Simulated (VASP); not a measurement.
# CsLiCr2Te2S3 (Pm) in VASP: single point with PBE+D3(BJ)

Aim: the single point of CsLiCr2Te2S3 with PBE+D3(BJ).

Everything below comes from runs of VASP 6.6.1. Logs are shortened: lines on timing, memory, paths and dates and some standing lists are left out, and cuts for length are marked.

### 1 The cell of the first run

Symmetry: Pm, No. 6, monoclinic system. Conventional cell: a = 7.057 Å, b = 3.981 Å, c = 9.084 Å, α = 90.00°, β = 107.12°, γ = 90.00°. Cs (site symmetry m) has 8 S at 3.44 to 5.49 Å and 3 Te at 3.93 to 4.13 Å and 2 Cs at 3.98 Å and 4 Cr at 4.03 to 5.08 Å and 4 Li at 4.85 to 5.48 Å within 5.5 Å. Within 2.9 Å of Li (site symmetry m) lie 4 S at 2.21 to 2.63 Å and 3 Cr at 2.81 to 2.88 Å and 2 Te at 2.89 Å. Within 3.3 Å of Cr (site symmetry m) lie 5 S at 2.47 to 2.63 Å and 1 Te at 2.79 Å and 2 Li at 2.81 Å. Cr (site symmetry m) has 2 S at 2.34 to 2.50 Å and 4 Te at 2.76 to 2.80 Å and 1 Li at 2.88 Å within 3.1 Å. Within 3.6 Å of Te (site symmetry m) lie 3 Cr at 2.76 to 2.79 Å and 2 S at 3.48 Å. Within 3.3 Å of Te (site symmetry m) lie 3 S at 2.48 to 3.23 Å and 2 Cr at 2.80 Å and 2 Li at 2.89 Å. Within 2.9 Å of S (site symmetry m) lie 2 Li at 2.21 Å and 1 Te at 2.48 Å and 1 Cr at 2.51 Å. S (site symmetry m) has 3 Cr at 2.34 to 2.47 Å and 1 Li at 2.63 Å and 3 S at 3.17 to 3.30 Å and 2 Te at 3.23 Å within 3.3 Å.

### 2 Single point, PBE+D3(BJ), collinear spin, ferromagnetic start

The input, INCAR:

```
SYSTEM = CsLiCr2Te2S3
PREC = Accurate ; ENCUT = 520
EDIFF = 1E-7 ; ISMEAR = -1
SIGMA = 0.05 ; LREAL = .FALSE.
LASPH = .TRUE. ; NELM = 150
ALGO = Normal ; ISIF = 2
LWAVE = .FALSE. ; LCHARG = .FALSE.
ISPIN = 2 ; MAGMOM = 0 0 3 3 0 0 0 0 0
LORBIT = 11 ; LMAXMIX = 4
GGA = PE ; IVDW = 12
NBANDS = 47
```

The input, KPOINTS:

```
regular mesh
0
G
  3 5 3
  0 0 0
```

The input, POSCAR:

```
CsLiCr2Te2S3
1.0
    7.0568400000      0.0000000000      0.0078800000
    0.0000000000      3.9806000000      0.0000000000
   -2.6830200000      0.0000000000      8.6786900000
Cs Li Cr Te S
1 1 2 2 3
Direct
    0.0773900000      0.0000000000      0.3770600000
    0.8642400000      0.5000000000      0.7888300000
    0.1264600000      0.0000000000      0.9461600000
    0.5929000000      0.5000000000      0.9716500000
    0.5083800000      0.0000000000      0.1527000000
    0.5561200000      0.0000000000      0.7489300000
    0.8742600000      0.0000000000      0.6850200000
    0.2517600000      0.5000000000      0.8440200000
    0.9629400000      0.5000000000      0.0535700000
```

Potentials or basis: VASP PAW PBE potentials, release 64 (Cs_sv, Li_sv, Cr_pv, Te, S).

Started as:

```console
> cat potpaw_PBE.64/Cs_sv/POTCAR potpaw_PBE.64/Li_sv/POTCAR potpaw_PBE.64/Cr_pv/POTCAR potpaw_PBE.64/Te/POTCAR potpaw_PBE.64/S/POTCAR > POTCAR
> mpirun -np 1 vasp_std > vasp.out
```

OUTCAR:

```text
SYSTEM = CsLiCr2Te2S3
   PREC = Accurate
   ENCUT = 520
   EDIFF = 1E-7
   ISMEAR = -1
   LREAL = .FALSE.
   LASPH = .TRUE.
   NELM = 150
   ISIF = 2
   ISPIN = 2
   LORBIT = 11
   GGA = PE
   IVDW = 12
 IVDW          = 12

 ion  position               nearest neighbor table
   1  0.077  0.000  0.377-
   2  0.864  0.500  0.789-   7 2.21   7 2.21   9 2.30   8 2.63   3 2.81   3 2.81   4 2.88   6 2.89
                             6 2.89
   3  0.126  0.000  0.946-   8 2.47   8 2.47   7 2.51   9 2.63   9 2.63   5 2.79   2 2.81   2 2.81

   4  0.593  0.500  0.972-   8 2.34   9 2.50   5 2.76   5 2.76   6 2.80   6 2.80   2 2.88
   5  0.508  0.000  0.153-   4 2.76   4 2.76   3 2.79
   6  0.556  0.000  0.749-   7 2.48   4 2.80   4 2.80   2 2.89   2 2.89   8 3.23   8 3.23
   7  0.874  0.000  0.685-   2 2.21   2 2.21   6 2.48   3 2.51
   8  0.252  0.500  0.844-   4 2.34   3 2.47   3 2.47   2 2.63   6 3.23   6 3.23
   9  0.963  0.500  0.054-   2 2.30   4 2.50   3 2.63   3 2.63

  LATTYP: Found a simple monoclinic cell.
 ALAT       =     7.0568443996
 B/A-ratio  =     0.5640764873
 C/A-ratio  =     1.2872546816
 COS(beta)  =    -0.2942910888

  Lattice vectors:

 A1 = (   7.0568400000,   0.0000000000,   0.0078800000)
 A2 = (   0.0000000000,   3.9806000000,   0.0000000000)
 A3 = (  -2.6830200000,   0.0000000000,   8.6786900000)

Analysis of symmetry for initial positions (statically):
=====================================================================
 Subroutine PRICEL returns:
 Original cell was already a primitive cell.

 Routine SETGRP: Setting up the symmetry group for a
 simple monoclinic supercell.

 Subroutine GETGRP returns: Found  2 space group operations
 (whereof  2 operations were pure point group operations)
 out of a pool of  4 trial point group operations.

The static configuration has the point symmetry C_1h.

Analysis of symmetry for dynamics (positions and initial velocities):
=====================================================================
 Subroutine PRICEL returns:
 Original cell was already a primitive cell.

 Routine SETGRP: Setting up the symmetry group for a
 simple monoclinic supercell.

 Subroutine GETGRP returns: Found  2 space group operations
 (whereof  2 operations were pure point group operations)
 out of a pool of  4 trial point group operations.

The dynamic configuration has the point symmetry C_1h.

Analysis of structural, dynamic, and magnetic symmetry:
=====================================================================
 Subroutine PRICEL returns:
 Original cell was already a primitive cell.

 Routine SETGRP: Setting up the symmetry group for a
 simple monoclinic supercell.

 Subroutine GETGRP returns: Found  2 space group operations
 (whereof  2 operations were pure point group operations)
 out of a pool of  4 trial point group operations.

The overall configuration has the point symmetry C_1h.

 Subroutine INISYM returns: Found  2 space group operations
 (whereof  2 operations are pure point group operations),
 and found     1 'primitive' translations

----------------------------------------------------------------------------------------

                                     Primitive cell

  volume of cell :     243.8725

  direct lattice vectors                    reciprocal lattice vectors
     7.056840000  0.000000000  0.007880000     0.141657584  0.000000000  0.043793491
     0.000000000  3.980600000  0.000000000     0.000000000  0.251218409  0.000000000
    -2.683020000  0.000000000  8.678690000    -0.000128621  0.000000000  0.115185000

  length of vectors
     7.056844400  3.980600000  9.083955990     0.148272523  0.251218409  0.115185072

  position of ions in fractional coordinates (direct lattice)
     0.077390000  0.000000000  0.377060000
     0.864240000  0.500000000  0.788830000
     0.126460000  0.000000000  0.946160000
     0.592900000  0.500000000  0.971650000
     0.508380000  0.000000000  0.152700000
     0.556120000  0.000000000  0.748930000
     0.874260000  0.000000000  0.685020000
     0.251760000  0.500000000  0.844020000
     0.962940000  0.500000000  0.053570000

  ion indices of the primitive-cell ions
   primitive index   ion index
                 1           1
                 2           2
                 3           3
                 4           4
                 5           5
                 6           6
[... 56 lines left out ...]
   PREC   = accura    normal or accurate (medium, high low for compatibility)
   ISTART =      0    job   : 0-new  1-cont  2-samecut
   ICHARG =      2    charge: 1-file 2-atom 10-const
   ISPIN  =      2    spin polarized calculation?
   LNONCOLLINEAR =      F non collinear calculations
   LSORBIT =      F    spin-orbit coupling
   LASPH  =      T    aspherical Exc in radial PAW
   ENCUT  =  520.0 eV  38.22 Ry    6.18 a.u.  13.12  7.40 16.89*2*pi/ulx,y,z
   NELM   =    150;   NELMIN=  2; NELMDL= -5     # of ELM steps
   EDIFF  = 0.1E-06   stopping-criterion for ELM
   LREAL  =      F    real-space projection
   EDIFFG = 0.1E-05   stopping-criterion for IOM
   NSW    =      0    number of steps for IOM
   IBRION =     -1    ionic relax: 0-MD 1-quasi-New 2-CG
   NFREE  =      0    steps in history (QN), initial steepest desc. (CG)
   ISIF   =      2    stress and relaxation
   ISYM   =      2    0-nonsym 1-usesym 2-fastsym
   POTIM  = 0.5000    time-step for ionic-motion
   TEBEG  =    0.0;   TEEND  =   0.0 temperature during run
   PSTRESS=    0.0 pullay stress
   NELECT =      66.0000    total number of electrons
   NUPDOWN=      -1.0000    fix difference up-down
   EMIN   =  10.00;   EMAX   =-10.00  energy-range for DOS
   EFERMI =   0.00;   METHOD = LEGACY
   ISMEAR =    -1;   SIGMA  =   0.05  broadening in eV -4-tet -1-fermi 0-gaus
   EFERMI_NEDOS =   21; number of points for ismear=-14 and -15
   IALGO  =     38    algorithm
   IMIX   =      4    mixing-type and parameters
     AMIX     =   0.40;   BMIX     =  1.00
     AMIX_MAG =   1.60;   BMIX_MAG =  1.00
  volume/ion in A,a.u.               =      27.10       182.86
  Fermi-wavevector in a.u.,A,eV,Ry     =   1.058933  2.001093 15.256747  1.121339
  Thomas-Fermi vector in A             =   2.194260
   LORBIT       =     11    0 simple, 1 ext, 2 COOP (PROOUT), +10 PAW based schemes
   GGA     = PE    functional components
   LHFCALC =     F    Hartree Fock is set to
   AEXX    =    0.0000 exact exchange contribution
   IVDW    =    12    specifies the selected vdW correction
   LEPSILON=     F    determine dielectric tensor
   LRPA    =     F    only Hartree local field effects (RPA)
 spin polarized calculation
  energy-cutoff  :      520.00
  volume of cell :      243.87
 maximum number of plane-waves:      6594
 NGX is ok and might be reduce to    54

 number of electron      66.0000007 magnetization       5.9999984

 Free energy of the ion-electron system (eV)
  ---------------------------------------------------
  ext. energy  EPLUGINS =         0.00000000
  ---------------------------------------------------
  free energy    TOTEN  =       -46.14102255 eV

  energy without entropy =      -46.14072191  energy(sigma->0) =      -46.14087223

 E-fermi :   4.1326     XC(G=0):  -8.5813

 val. band max:        3.8760059039   @ k =   0.0000   0.0000   0.0000
 cond. band min:       4.4596150271   @ k =  -0.3333   0.0000   0.3333
 fundamental gap:      0.5836091233
 Fermi energy:         4.1326407806

 spin component 1

 k-point     1 :       0.0000    0.0000    0.0000
  band No.  band energies     occupation
      1     -41.4210      1.00000
      2     -40.5314      1.00000
      3     -40.5281      1.00000
      4     -40.5061      1.00000
      5     -40.2451      1.00000
      6     -40.2432      1.00000
[... 709 lines left out ...]
     44       8.2052      0.00000
     45       8.6267      0.00000
 Fermi energy:         4.1326407806

 spin component 2

 k-point     1 :       0.0000    0.0000    0.0000
  band No.  band energies     occupation
      1     -41.4219      1.00000
      2     -37.5375      1.00000
      3     -37.4125      1.00000
      4     -37.3286      1.00000
      5     -37.3139      1.00000
      6     -37.2706      1.00000
[... 709 lines left out ...]
     44       8.5139      0.00000
     45       8.9433      0.00000
 [bands above 45 left out]

------------------------ aborting loop because EDIFF is reached ----------------------------------------

 Edisp (eV)   -2.67640

 E8    (eV) :    -1.1948

  FORCE on cell =-STRESS in cart. coord.  units (eV):
  Direction    XX          YY          ZZ          XY          YZ          ZX
  --------------------------------------------------------------------------------------
  -------------------------------------------------------------------------------------
  Total      -2.84908    -2.66012    -2.33777     0.00000     0.00000     0.03896
  in kB     -18.71771   -17.47628   -15.35854     0.00000     0.00000     0.25595
  external pressure =      -17.18 kB  Pullay stress =        0.00 kB

 VOLUME and BASIS-vectors are now :
 -----------------------------------------------------------------------------
  energy-cutoff  :      520.00
  volume of cell :      243.87
      direct lattice vectors                 reciprocal lattice vectors
     7.056840000  0.000000000  0.007880000     0.141657584  0.000000000  0.043793491
     0.000000000  3.980600000  0.000000000     0.000000000  0.251218409  0.000000000
    -2.683020000  0.000000000  8.678690000    -0.000128621  0.000000000  0.115185000

 POSITION                                       TOTAL-FORCE (eV/Angst)
 -----------------------------------------------------------------------------------
     -0.46553      0.00000      3.27300         0.003841      0.000000      0.011018
      3.98236      1.99030      6.85282        -0.009326      0.000000      0.038756
     -1.64616      0.00000      8.21243        -0.005479      0.000000     -0.016232
      1.57704      1.99030      8.43732         0.015680      0.000000     -0.016207
      3.17786      0.00000      1.32924        -0.002913      0.000000     -0.074634
      1.91506      0.00000      6.50411         0.015752      0.000000      0.051550
      4.33159      0.00000      5.95197        -0.008198      0.000000      0.044579
     -0.48789      1.99030      7.32697        -0.006776      0.000000      0.013220
      6.65158      1.99030      0.47251        -0.002579      0.000000     -0.052050
 -----------------------------------------------------------------------------------
    total drift:                                0.000005     -0.000000      0.000007

  FREE ENERGIE OF THE ION-ELECTRON SYSTEM (eV)
  ---------------------------------------------------
  free  energy   TOTEN  =       -48.8174243883 eV

  energy  without entropy=      -48.8171237525  energy(sigma->0) =      -48.81727407

 total charge

# of ion       s       p       d       tot
------------------------------------------
    1        1.835   4.701   0.034   6.570
    2        2.035   0.088   0.000   2.123
    3        0.251   6.210   4.024  10.485
    4        0.265   6.238   4.079  10.583
    5        1.363   2.023   0.023   3.409
    6        1.396   1.917   0.052   3.365
    7        1.350   2.391   0.000   3.740
    8        1.341   2.368   0.000   3.709
    9        1.326   2.386   0.000   3.713
--------------------------------------------------
tot         11.162  28.322   8.212  47.696

 magnetization (x)

# of ion       s       p       d       tot
------------------------------------------
    1        0.000  -0.001   0.001  -0.000
    2       -0.000   0.000   0.000  -0.000
    3        0.046   0.039   2.997   3.083
    4        0.041   0.038   2.872   2.952
    5       -0.005  -0.152   0.007  -0.149
    6       -0.002  -0.055   0.003  -0.054
    7       -0.000  -0.034   0.000  -0.034
    8       -0.005  -0.116   0.000  -0.122
    9       -0.002  -0.059   0.000  -0.061
--------------------------------------------------
tot          0.073  -0.340   5.881   5.614
```

It took 21 min on 1 thread of Intel Xeon (Emerald Rapids), shared host; peak memory 0.6 GiB.

What came out:

- Free energy: -48.8174 eV
- Largest force: 0.075 eV/Å
- Band gap on the k mesh: 0.58 eV (least direct gap 0.75 eV)
- Net moment: 6.00 μB per cell
- Site moments: Cs -0.00; Li -0.00; Cr +3.08, +2.95; Te -0.15, -0.05; S -0.03, -0.12, -0.06 μB
- Valence electrons inside the program's atomic spheres: Cs 6.57; Li 2.12; Cr 10.48, 10.58; Te 3.41, 3.37; S 3.74, 3.71 (each value once)
- Dispersion energy per atom: -0.297 eV

Forces in eV/Å, atoms in the order of the input:
```
Cs   0.004  0.000  0.011
Li  -0.009  0.000  0.039
Cr  -0.005  0.000 -0.016
Cr   0.016  0.000 -0.016
Te  -0.003  0.000 -0.075
Te   0.016  0.000  0.052
S   -0.008  0.000  0.045
S   -0.007  0.000  0.013
S   -0.003  0.000 -0.052
```

Levels at points of the mesh, in eV from the valence-band top:
Spin up:
```tsv
k point	band 32	band 33	band 34	band 35	band 36	band 37	band 38	band 39	band 40	band 41
(0.00, 0.00, 0.00)	-1.23	-1.07	-0.73	-0.36	0.00	0.75	1.49	1.50	1.83	2.10
```
Spin down:
```tsv
k point	band 27	band 28	band 29	band 30	band 31	band 32	band 33	band 34
(0.00, 0.00, 0.00)	-1.34	-1.23	-1.08	-0.45	0.85	1.20	1.58	1.64
```

Caveat: the cutoff is under 1.25 times the usual one of these potentials, so pressure, stress and relaxed cells hold a basis-set (Pulay) error; three body term missing; spin-orbit coupling is left out, which moves the levels of the heavy elements; the run started ferromagnetic, and an antiferromagnetic order may lie lower in energy. A k mesh can miss the band edges.
